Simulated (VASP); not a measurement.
# Ga2S in VASP: single point with PBE

Aim: the single point of Ga2S with PBE.

Everything below comes from runs of VASP 6.6.1. Logs are shortened: lines on timing, memory, paths and dates and some standing lists are left out, and cuts for length are marked.

## (1) The cell of the first run

The typed cell holds 3 atoms: a = 4.037 Å, b = 4.037 Å, c = 3.936 Å, α = 90.00°, β = 90.00°, γ = 120.00°.

## (2) Single point, PBE

Contents of POSCAR:

```
Ga2S
1.0
    4.0373850000      0.0000000000      0.0000000000
   -2.0186930000      3.4964790000      0.0000000000
    0.0000000000      0.0000000000      3.9359000000
Ga S
2 1
Direct
    0.3333000000      0.6667000000      0.5000000000
    0.6666000000      0.3333000000      0.5000000000
    0.0000000000      0.0000000000      0.0000000000
```

Contents of INCAR.step1:

```
SYSTEM = Ga2S
ALGO     = Normal         ! electronic algorithm
EDIFF    = 1E-6           ! SCF threshold, eV
ENCUT    = 400            ! plane-wave cutoff, eV
GGA      = PE             ! functional
GGA_COMPAT= .False.      
ISIF     = 2              ! what is computed and relaxed
ISMEAR   = -1             ! smearing method
LASPH    = .True.         ! aspherical terms in the spheres
LCHARG   = .True.         ! write CHGCAR
LORBIT   = 11             ! projections on sites
LREAL    = .False.        ! projectors in reciprocal space
LWAVE    = .False.        ! write WAVECAR
NBANDS   = 23             ! bands
NEDOS    = 2001           ! points of the DOS
NELM     = 120            ! most SCF steps
PREC     = Accurate       ! precision mode
SIGMA    = 0.0196         ! smearing width, eV
```

Contents of KPOINTS.step1:

```
k-points
0
Gamma
  7 7 7
  0 0 0
```

Contents of INCAR.step2:

```
SYSTEM = Ga2S
ALGO     = Normal         ! electronic algorithm
EDIFF    = 1E-6           ! SCF threshold, eV
ENCUT    = 400            ! plane-wave cutoff, eV
GGA      = PE             ! functional
GGA_COMPAT= .False.      
ICHARG   = 11             ! starting density
ISIF     = 2              ! what is computed and relaxed
ISMEAR   = -5             ! smearing method
LASPH    = .True.         ! aspherical terms in the spheres
LCHARG   = .False.        ! write CHGCAR
LORBIT   = 11             ! projections on sites
LREAL    = .False.        ! projectors in reciprocal space
LWAVE    = .False.        ! write WAVECAR
NEDOS    = 2001           ! points of the DOS
NELM     = 120            ! most SCF steps
PREC     = Accurate       ! precision mode
SIGMA    = 0.0196         ! smearing width, eV
```

Contents of KPOINTS.step2:

```
k-points
0
Gamma
  11 11 11
  0 0 0
```

Potentials or basis: VASP PAW PBE potentials, release 64 (Ga_d, S).

On the command line:

```
> cat potpaw_PBE.64/Ga_d/POTCAR potpaw_PBE.64/S/POTCAR > POTCAR
> cp INCAR.step1 INCAR
> cp KPOINTS.step1 KPOINTS
> mpirun -np 1 vasp_std > vasp.out
> cp INCAR.step2 INCAR
> cp KPOINTS.step2 KPOINTS
> mpirun -np 1 vasp_std > vasp.out
```

OUTCAR:

```text
SYSTEM = Ga2S
   EDIFF = 1E-6
   ENCUT = 400
   GGA = PE
   ICHARG = 11
   ISIF = 2
   ISMEAR = -5
   LASPH = .True.
   LORBIT = 11
   LREAL = .False.
   NELM = 120
   PREC = Accurate

 ion  position               nearest neighbor table
   1  0.333  0.667  0.500-   2 2.33   2 2.33   2 2.33
   2  0.667  0.333  0.500-   1 2.33   1 2.33   1 2.33
   3  0.000  0.000  0.000-

  LATTYP: Found a hexagonal cell.
 ALAT       =     4.0373850000
 C/A-ratio  =     0.9748636803

  Lattice vectors:

 A1 = (   4.0373850000,   0.0000000000,   0.0000000000)
 A2 = (  -2.0186930000,   3.4964790000,   0.0000000000)
 A3 = (   0.0000000000,   0.0000000000,   3.9359000000)

Analysis of symmetry for initial positions (statically):
=====================================================================
 Subroutine PRICEL returns:
 Original cell was already a primitive cell.

 Routine SETGRP: Setting up the symmetry group for a
 hexagonal supercell.

 Subroutine GETGRP returns: Found  4 space group operations
 (whereof  4 operations were pure point group operations)
 out of a pool of 24 trial point group operations.

The static configuration has the point symmetry C_2v.

Analysis of symmetry for dynamics (positions and initial velocities):
=====================================================================
 Subroutine PRICEL returns:
 Original cell was already a primitive cell.

 Routine SETGRP: Setting up the symmetry group for a
 hexagonal supercell.

 Subroutine GETGRP returns: Found  4 space group operations
 (whereof  4 operations were pure point group operations)
 out of a pool of 24 trial point group operations.

The dynamic configuration has the point symmetry C_2v.

 Subroutine INISYM returns: Found  4 space group operations
 (whereof  4 operations are pure point group operations),
 and found     1 'primitive' translations

----------------------------------------------------------------------------------------

                                     Primitive cell

  volume of cell :      55.5617

  direct lattice vectors                    reciprocal lattice vectors
     4.037385000  0.000000000  0.000000000     0.247685073  0.143001037  0.000000000
    -2.018693000  3.496479000  0.000000000     0.000000000  0.286002004  0.000000000
     0.000000000  0.000000000  3.935900000     0.000000000  0.000000000  0.254071496

  length of vectors
     4.037385000  4.037386138  3.935900000     0.286002084  0.286002004  0.254071496

  position of ions in fractional coordinates (direct lattice)
     0.333300000  0.666700000  0.500000000
     0.666600000  0.333300000  0.500000000
     0.000000000  0.000000000  0.000000000

  ion indices of the primitive-cell ions
   primitive index   ion index
                 1           1
                 2           2
                 3           3

----------------------------------------------------------------------------------------

 KPOINTS: k-points

Automatic generation of k-mesh.
 Grid dimensions read from file:
 generate k-points for:   11   11   11

 Generating k-lattice:

  Cartesian coordinates                     Fractional coordinates (reciprocal lattice)
     0.022516825  0.013000094  0.000000000     0.090909091  0.000000000  0.000000000
     0.000000000  0.026000182  0.000000000     0.000000000  0.090909091  0.000000000
     0.000000000  0.000000000  0.023097409     0.000000000  0.000000000  0.090909091

  Length of vectors
     0.026000189  0.026000182  0.023097409

  Shift w.r.t. Gamma in fractional coordinates (k-lattice)
     0.000000000  0.000000000  0.000000000

 TETIRR: Found   3251 inequivalent tetrahedra from     7986

 Subroutine IBZKPT returns following result:
 ===========================================

 Found    216 irreducible k-points:

 Following reciprocal coordinates:
            Coordinates               Weight
  0.000000  0.000000  0.000000      1.000000
  0.090909 -0.000000  0.000000      4.000000
  0.000000  0.090909  0.000000      2.000000
  0.181818  0.000000  0.000000      4.000000
  0.000000  0.181818  0.000000      2.000000
  0.272727  0.000000  0.000000      4.000000
[... 16 lines left out ...]
  0.454545  0.090909  0.000000      4.000000
 -0.090909 -0.454545  0.000000      2.000000
 [... further k-points ...]
   k-points           NKPTS =    216   k-points in BZ     NKDIM =    216   number of bands    NBANDS=     20
   number of dos      NEDOS =   2001   number of ions     NIONS =      3
   total plane-waves  NPLWV =  21952
   dimension x,y,z NGX =    28 NGY =   28 NGZ =   28
   dimension x,y,z NGXF=    56 NGYF=   56 NGZF=   56
   ions per type =               2   1
   NGX,Y,Z   is equivalent  to a cutoff of  11.53, 11.53, 11.83 a.u.
   NGXF,Y,Z  is equivalent  to a cutoff of  23.06, 23.06, 23.65 a.u.
 SYSTEM =  Ga2S
   PREC   = accura    normal or accurate (medium, high low for compatibility)
   ISTART =      0    job   : 0-new  1-cont  2-samecut
   ICHARG =     11    charge: 1-file 2-atom 10-const
   ISPIN  =      1    spin polarized calculation?
   LNONCOLLINEAR =      F non collinear calculations
   LSORBIT =      F    spin-orbit coupling
   LASPH  =      T    aspherical Exc in radial PAW
   ENCUT  =  400.0 eV  29.40 Ry    5.42 a.u.   6.58  6.58  6.42*2*pi/ulx,y,z
   NELM   =    120;   NELMIN=  2; NELMDL=  0     # of ELM steps
   EDIFF  = 0.1E-05   stopping-criterion for ELM
   LREAL  =      F    real-space projection
   EDIFFG = 0.1E-04   stopping-criterion for IOM
   NSW    =      0    number of steps for IOM
   IBRION =     -1    ionic relax: 0-MD 1-quasi-New 2-CG
   NFREE  =      0    steps in history (QN), initial steepest desc. (CG)
   ISIF   =      2    stress and relaxation
   ISYM   =      2    0-nonsym 1-usesym 2-fastsym
   POTIM  = 0.5000    time-step for ionic-motion
   TEBEG  =    0.0;   TEEND  =   0.0 temperature during run
   PSTRESS=    0.0 pullay stress
   NELECT =      32.0000    total number of electrons
   NUPDOWN=      -1.0000    fix difference up-down
   EMIN   =  10.00;   EMAX   =-10.00  energy-range for DOS
   EFERMI =   0.00;   METHOD = LEGACY
   ISMEAR =    -5;   SIGMA  =   0.02  broadening in eV -4-tet -1-fermi 0-gaus
   EFERMI_NEDOS =   21; number of points for ismear=-14 and -15
   IALGO  =     38    algorithm
   IMIX   =      4    mixing-type and parameters
     AMIX     =   0.40;   BMIX     =  1.00
     AMIX_MAG =   1.60;   BMIX_MAG =  1.00
  volume/ion in A,a.u.               =      18.52       124.98
  Fermi-wavevector in a.u.,A,eV,Ry     =   1.362071  2.573941 25.242041  1.855238
  Thomas-Fermi vector in A             =   2.488592
   LORBIT       =     11    0 simple, 1 ext, 2 COOP (PROOUT), +10 PAW based schemes
   GGA     = PE    functional components
   LHFCALC =     F    Hartree Fock is set to
   AEXX    =    0.0000 exact exchange contribution
   IVDW    =     0    specifies the selected vdW correction
   LEPSILON=     F    determine dielectric tensor
   LRPA    =     F    only Hartree local field effects (RPA)
 non-spin polarized calculation
 Fermi weights with tetrahedron method with Bloechl corrections
  energy-cutoff  :      400.00
  volume of cell :       55.56
 maximum number of plane-waves:      1033

 number of electron      31.9999985 magnetization

 Free energy of the ion-electron system (eV)
  ---------------------------------------------------
  ext. energy  EPLUGINS =         0.00000000
  ---------------------------------------------------
  free energy    TOTEN  =        -9.16447832 eV

  energy without entropy =       -9.16447832  energy(sigma->0) =       -9.16447832

 E-fermi :   5.4574     XC(G=0): -10.6769

 val. band max:        5.4445463609   @ k =   0.0909  -0.0000   0.0909
 cond. band min:       5.2609865221   @ k =   0.2727   0.0000   0.4545
 fundamental gap:     -0.1835598388
 Fermi energy:         5.4573919818

 k-point     1 :       0.0000    0.0000    0.0000
  band No.  band energies     occupation
      1      -9.9516      2.00000
      2      -9.7922      2.00000
      3      -9.7921      2.00000
      4      -9.7474      2.00000
      5      -9.7472      2.00000
      6      -9.5423      2.00000
[... 12 lines left out ...]
     19       9.6673      0.00000
     20       9.8448      0.00000

 k-point     2 :       0.0909   -0.0000    0.0000
  band No.  band energies     occupation
      1      -9.9495      2.00000
      2      -9.8259      2.00000
      3      -9.8209      2.00000
      4      -9.7512      2.00000
      5      -9.7438      2.00000
      6      -9.5130      2.00000
[... 12 lines left out ...]
     19       9.6429      0.00000
     20       9.8430      0.00000

 k-point     3 :       0.0000    0.0909    0.0000
  band No.  band energies     occupation
      1      -9.9495      2.00000
      2      -9.8259      2.00000
      3      -9.8210      2.00000
      4      -9.7510      2.00000
      5      -9.7440      2.00000
      6      -9.5130      2.00000
[... 12 lines left out ...]
     19       9.6429      0.00000
     20       9.8430      0.00000

 k-point     4 :       0.1818    0.0000    0.0000
  band No.  band energies     occupation
      1      -9.9553      2.00000
      2      -9.8893      2.00000
      3      -9.8670      2.00000
      4      -9.7611      2.00000
      5      -9.7339      2.00000
      6      -9.4649      2.00000
[... 12 lines left out ...]
     19       9.8814      0.00000
     20      10.4168      0.00000

 k-point     5 :       0.0000    0.1818    0.0000
  band No.  band energies     occupation
      1      -9.9555      2.00000
      2      -9.8894      2.00000
      3      -9.8669      2.00000
      4      -9.7610      2.00000
      5      -9.7341      2.00000
      6      -9.4650      2.00000
[... 12 lines left out ...]
     19       9.8812      0.00000
     20      10.4168      0.00000
[... 353 lines left out ...]
      6      -9.4941      2.00000
[... 12 lines left out ...]
     19       8.9471      0.00000
     20      10.9460      0.00000

 k-point    22 :      -0.4545    0.3636    0.0000
  band No.  band energies     occupation
      1     -10.0878      2.00000
      2      -9.9760      2.00000
      3      -9.8636      2.00000
      4      -9.7951      2.00000
      5      -9.6892      2.00000
      6      -9.4942      2.00000
[... 12 lines left out ...]
     19       8.9468      0.00000
     20      10.9468      0.00000

 k-point    23 :       0.4545    0.0909    0.0000
  band No.  band energies     occupation
      1     -10.1024      2.00000
      2      -9.9856      2.00000
      3      -9.8588      2.00000
      4      -9.7987      2.00000
      5      -9.6828      2.00000
      6      -9.5027      2.00000
[... 12 lines left out ...]
     19       8.7801      0.00000
     20      10.7540      0.00000

 k-point    24 :      -0.0909   -0.4545    0.0000
  band No.  band energies     occupation
      1     -10.1026      2.00000
      2      -9.9858      2.00000
      3      -9.8585      2.00000
      4      -9.7986      2.00000
      5      -9.6830      2.00000
      6      -9.5026      2.00000
[... 12 lines left out ...]
     19       8.7804      0.00000
     20      10.7532      0.00000

 [... further k-points ...]

------------------------ aborting loop because EDIFF is reached ----------------------------------------

  FORCE on cell =-STRESS in cart. coord.  units (eV):
  Direction    XX          YY          ZZ          XY          YZ          ZX
  --------------------------------------------------------------------------------------
  -------------------------------------------------------------------------------------
  Total        5.3072766      5.3221976     -0.5665214     -0.0000008      0.0000000      0.0000000
  in kB      153.0407773    153.4710380    -16.3362269     -0.0000219      0.0000000      0.0000000
  external PRESSURE =      96.7251961 kB  Pullay stress =       0.0000000 kB

 VOLUME and BASIS-vectors are now :
 -----------------------------------------------------------------------------
  energy-cutoff  :      400.00
  volume of cell :       55.56
      direct lattice vectors                 reciprocal lattice vectors
     4.037385000  0.000000000  0.000000000     0.247685073  0.143001037  0.000000000
    -2.018693000  3.496479000  0.000000000     0.000000000  0.286002004  0.000000000
     0.000000000  0.000000000  3.935900000     0.000000000  0.000000000  0.254071496

 POSITION                                       TOTAL-FORCE (eV/Angst)
 -----------------------------------------------------------------------------------
     -0.00020      2.33110      1.96795        -0.000310     -0.007334      0.000000
      2.01849      1.16538      1.96795        -0.000310      0.007334      0.000000
      0.00000      0.00000      0.00000         0.000620     -0.000000      0.000000
 -----------------------------------------------------------------------------------
    total drift:                               -0.000014     -0.000000     -0.000000

  FREE ENERGIE OF THE ION-ELECTRON SYSTEM (eV)
  ---------------------------------------------------
  free  energy   TOTEN  =        -9.1644783223 eV

  energy  without entropy=       -9.1644783223  energy(sigma->0) =       -9.16447832

 total charge

# of ion       s       p       d       tot
------------------------------------------
    1        1.093   0.616   9.986  11.695
    2        1.093   0.616   9.986  11.695
    3        1.376   2.249   0.000   3.625
--------------------------------------------------
tot          3.562   3.480  19.973  27.014
```

Wall time 3.5 min (1 thread of Intel Xeon 8481C, shared host); peak memory 0.25 GiB.

What came out:

```
Valence electrons inside the program's atomic spheres : Ga 11.70; S 3.62
```
